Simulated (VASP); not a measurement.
# Ru (Im-3m) in VASP: a series of runs

Ru is run at these levels: PBE; tasks: single point.

All numbers are computed with VASP 6.6.1; they aren't measurements. Logs are shortened: lines on timing, memory, paths and dates and some standing lists are left out, and cuts for length are marked.

**1. The cell of the first run**

Symmetry: Im-3m, No. 229, cubic system. The conventional cell has a = 3.053 Å, b = 3.053 Å, c = 3.053 Å, α = 90.00°, β = 90.00°, γ = 90.00°. Within 3.5 Å of Ru (site symmetry m-3m) lie 14 Ru at 2.64 to 3.05 Å.

This isn't the form of Ru at room conditions, which is hcp.

**2. Single point, PBE (14.23 Å³/atom)**

Input file INCAR:

```
PREC = Accurate ; ENCUT = 500
EDIFF = 1E-6 ; ISMEAR = 0
SIGMA = 0.05 ; LREAL = False
LASPH = True ; NELM = 120
ALGO = Normal ; ISIF = 2
LWAVE = False ; LCHARG = False
GGA = PE ; NBANDS = 13
GGA_COMPAT = False
```

Input file KPOINTS:

```
regular mesh
0
Gamma
  10 10 10
```

Input file POSCAR:

```
Ru
1.0
   -1.5266493190      1.5266493190      1.5266493190
    1.5266493190     -1.5266493190      1.5266493190
    1.5266493190      1.5266493190     -1.5266493190
Ru
1
Direct
    0.0000000000      0.0000000000      0.0000000000
```

Potentials or basis: VASP PAW PBE potentials, release 64 (Ru_pv).

Started as:

```
$ cat potpaw_PBE.64/Ru_pv/POTCAR > POTCAR
$ mpirun -np 1 vasp_std > vasp.out
```

OUTCAR:

```text
PREC = Accurate
   ENCUT = 500
   EDIFF = 1E-6
   ISMEAR = 0
   LREAL = False
   LASPH = True
   NELM = 120
   ISIF = 2
   GGA = PE

 ion  position               nearest neighbor table
   1  0.000  0.000  0.000-

  LATTYP: Found a body centered cubic cell.
 ALAT       =     3.0532986380

  Lattice vectors:

 A1 = (  -1.5266493190,   1.5266493190,   1.5266493190)
 A2 = (   1.5266493190,  -1.5266493190,   1.5266493190)
 A3 = (   1.5266493190,   1.5266493190,  -1.5266493190)

Analysis of symmetry for initial positions (statically):
=====================================================================
 Subroutine PRICEL returns:
 Original cell was already a primitive cell.

 Routine SETGRP: Setting up the symmetry group for a
 body centered cubic supercell.

 Subroutine GETGRP returns: Found 48 space group operations
 (whereof 48 operations were pure point group operations)
 out of a pool of 48 trial point group operations.

The static configuration has the point symmetry O_h .

Analysis of symmetry for dynamics (positions and initial velocities):
=====================================================================
 Subroutine PRICEL returns:
 Original cell was already a primitive cell.

 Routine SETGRP: Setting up the symmetry group for a
 body centered cubic supercell.

 Subroutine GETGRP returns: Found 48 space group operations
 (whereof 48 operations were pure point group operations)
 out of a pool of 48 trial point group operations.

The dynamic configuration has the point symmetry O_h .

 Subroutine INISYM returns: Found 48 space group operations
 (whereof 48 operations are pure point group operations),
 and found     1 'primitive' translations

----------------------------------------------------------------------------------------

                                     Primitive cell

  volume of cell :      14.2324

  direct lattice vectors                    reciprocal lattice vectors
    -1.526649319  1.526649319  1.526649319     0.000000000  0.327514639  0.327514639
     1.526649319 -1.526649319  1.526649319     0.327514639  0.000000000  0.327514639
     1.526649319  1.526649319 -1.526649319     0.327514639  0.327514639  0.000000000

  length of vectors
     2.644234186  2.644234186  2.644234186     0.463175644  0.463175644  0.463175644

  position of ions in fractional coordinates (direct lattice)
     0.000000000  0.000000000  0.000000000

  ion indices of the primitive-cell ions
   primitive index   ion index
[... 80 lines left out ...]
   ISYM   =      2    0-nonsym 1-usesym 2-fastsym
   POTIM  = 0.5000    time-step for ionic-motion
   TEBEG  =    0.0;   TEEND  =   0.0 temperature during run
   PSTRESS=    0.0 pullay stress
   NELECT =      14.0000    total number of electrons
   NUPDOWN=      -1.0000    fix difference up-down
   EMIN   =  10.00;   EMAX   =-10.00  energy-range for DOS
   EFERMI =   0.00;   METHOD = LEGACY
   ISMEAR =     0;   SIGMA  =   0.05  broadening in eV -4-tet -1-fermi 0-gaus
   EFERMI_NEDOS =   21; number of points for ismear=-14 and -15
   IALGO  =     38    algorithm
   IMIX   =      4    mixing-type and parameters
     AMIX     =   0.40;   BMIX     =  1.00
     AMIX_MAG =   1.60;   BMIX_MAG =  1.00
  volume/ion in A,a.u.               =      14.23        96.04
  Fermi-wavevector in a.u.,A,eV,Ry     =   1.628139  3.076737 36.066835  2.650838
  Thomas-Fermi vector in A             =   2.720819
   LORBIT       =      0    0 simple, 1 ext, 2 COOP (PROOUT), +10 PAW based schemes
   GGA     = PE    functional components
   LHFCALC =     F    Hartree Fock is set to
   AEXX    =    0.0000 exact exchange contribution
   IVDW    =     0    specifies the selected vdW correction
   LEPSILON=     F    determine dielectric tensor
   LRPA    =     F    only Hartree local field effects (RPA)
 non-spin polarized calculation
 Gauss-broadening in eV      SIGMA  =   0.05
  energy-cutoff  :      500.00
  volume of cell :       14.23
 maximum number of plane-waves:       372
   NGX =  9   NGY =  9   NGZ =  9

 number of electron      14.0000005 magnetization

 Free energy of the ion-electron system (eV)
  ---------------------------------------------------
  ext. energy  EPLUGINS =         0.00000000
  ---------------------------------------------------
  free energy    TOTEN  =        -8.60771033 eV

  energy without entropy =       -8.60490332  energy(sigma->0) =       -8.60630682

 E-fermi :  12.1297     XC(G=0): -13.8175

 val. band max:       12.1244388830   @ k =   0.3000   0.1000   0.1000
 cond. band min:      12.1366144125   @ k =   0.2000   0.2000   0.1000
 fundamental gap:      0.0121755295
 Fermi energy:        12.1296732695

 k-point     1 :       0.0000    0.0000    0.0000
  band No.  band energies     occupation
      1     -30.4041      2.00000
      2     -30.4041      2.00000
      3     -30.4041      2.00000
      4       4.2912      2.00000
      5       9.4279      2.00000
      6       9.4279      2.00000
      7       9.4279      2.00000
      8      12.0618      1.94512
      9      12.0618      1.94512
     10      22.7110      0.00000
     11      29.2874      0.00000
     12      29.2874      0.00000
     13      29.2874      0.00000
[... 354 lines left out ...]
  band No.  band energies     occupation
      1     -31.0065      2.00000
      2     -30.6384      2.00000
      3     -30.4757      2.00000
      4       6.7915      2.00000
      5       8.6224      2.00000
      6       9.5307      2.00000
      7      11.1949      2.00000
      8      12.2215      0.00941
      9      12.9692      0.00000
     10      22.7108      0.00000
     11      26.9671      0.00000
     12      28.4067      0.00000
     13      32.5532      0.00000

 [... further k-points ...]

------------------------ aborting loop because EDIFF is reached ----------------------------------------

  FORCE on cell =-STRESS in cart. coord.  units (eV):
  Direction    XX          YY          ZZ          XY          YZ          ZX
  --------------------------------------------------------------------------------------
  -------------------------------------------------------------------------------------
  Total       -0.0071699     -0.0071699     -0.0071699     -0.0000000      0.0000000     -0.0000000
  in kB       -0.8071381     -0.8071381     -0.8071381     -0.0000000      0.0000000     -0.0000000
  external PRESSURE =      -0.8071381 kB  Pullay stress =       0.0000000 kB

 VOLUME and BASIS-vectors are now :
 -----------------------------------------------------------------------------
  energy-cutoff  :      500.00
  volume of cell :       14.23
      direct lattice vectors                 reciprocal lattice vectors
    -1.526649319  1.526649319  1.526649319     0.000000000  0.327514639  0.327514639
     1.526649319 -1.526649319  1.526649319     0.327514639  0.000000000  0.327514639
     1.526649319  1.526649319 -1.526649319     0.327514639  0.327514639  0.000000000

 POSITION                                       TOTAL-FORCE (eV/Angst)
 -----------------------------------------------------------------------------------
      0.00000      0.00000      0.00000         0.000000     -0.000000      0.000000
 -----------------------------------------------------------------------------------
    total drift:                                0.000000     -0.000000      0.000000

  FREE ENERGIE OF THE ION-ELECTRON SYSTEM (eV)
  ---------------------------------------------------
  free  energy   TOTEN  =        -8.6077103267 eV

  energy  without entropy=       -8.6049033161  energy(sigma->0) =       -8.60630682
```

It took 6.3 s on 1 thread of Intel Xeon 8481C, shared host; peak memory 0.12 GiB.

Results:

| Item | Value |
| --- | --- |
| Free energy | -8.6077 eV |
| Pressure | -0.1 GPa |
| Band gap on the k mesh | zero (bands 7 and 8 overlap by 3.16 eV) |

Levels at points of the mesh, in eV from the Fermi level:
| k point | band 4 | band 5 | band 6 | band 7 | band 8 | band 9 | band 10 | band 11 |
| --- | --- | --- | --- | --- | --- | --- | --- | --- |
| (0.00, 0.00, 0.00) | -7.84 | -2.70 | -2.70 | -2.70 | -0.07 | -0.07 | 10.58 | 17.16 |
| (0.50, 0.00, 0.00) | -5.99 | -4.40 | -0.09 | 0.37 | 1.20 | 2.37 | 10.01 | 10.59 |
| (0.50, 0.50, 0.50) | -6.06 | -6.06 | 1.78 | 1.78 | 1.78 | 9.25 | 9.25 | 9.25 |

**3. Single point, PBE (15.00 Å³/atom)**

This run uses another cell than the first one, of 15.00 Å³/atom.

Input file INCAR:

```
PREC = Accurate ; ENCUT = 500
EDIFF = 1E-6 ; ISMEAR = 0
SIGMA = 0.05 ; LREAL = F
LASPH = T ; NELM = 120
ALGO = Normal ; ISIF = 2
LWAVE = F ; LCHARG = F
GGA = PE ; NBANDS = 13
GGA_COMPAT = F
```

Input file KPOINTS:

```
Automatic mesh
0
Gamma
  10 10 10
```

Input file POSCAR:

```
Ru
1.0
   -1.5535844915      1.5535844915      1.5535844915
    1.5535844915     -1.5535844915      1.5535844915
    1.5535844915      1.5535844915     -1.5535844915
Ru
1
Direct
    0.0000000000      0.0000000000      0.0000000000
```

Potentials or basis: VASP PAW PBE potentials, release 64 (Ru_pv).

Started as:

```
$ cat potpaw_PBE.64/Ru_pv/POTCAR > POTCAR
$ mpirun -np 1 vasp_std > vasp.out
```

It took 4.5 s on 1 thread of Intel Xeon 8481C, shared host; peak memory 0.12 GiB.

The run converged. Its results:

```yaml
Free_energy: -8.5746 eV
Pressure: -13.0 GPa
Band_gap_on_the_k_mesh: zero (bands 7 and 8 overlap by 2.91 eV)
```

Levels at points of the mesh, in eV from the Fermi level:
```tsv
k point	band 3	band 4	band 5	band 6	band 7	band 8	band 9	band 10	band 11	band 12
(0.00, 0.00, 0.00)	-42.51	-7.51	-2.50	-2.50	-2.50	-0.06	-0.06	10.66	17.09	17.09
(0.50, 0.00, 0.00)	-42.51	-5.59	-4.07	-0.09	0.34	1.17	2.18	9.38	10.66	13.53
(0.50, 0.50, 0.50)	-43.06	-5.60	-5.60	1.64	1.64	1.64	8.96	8.96	8.96	10.66
```

Caveat: the cell stands under tension.
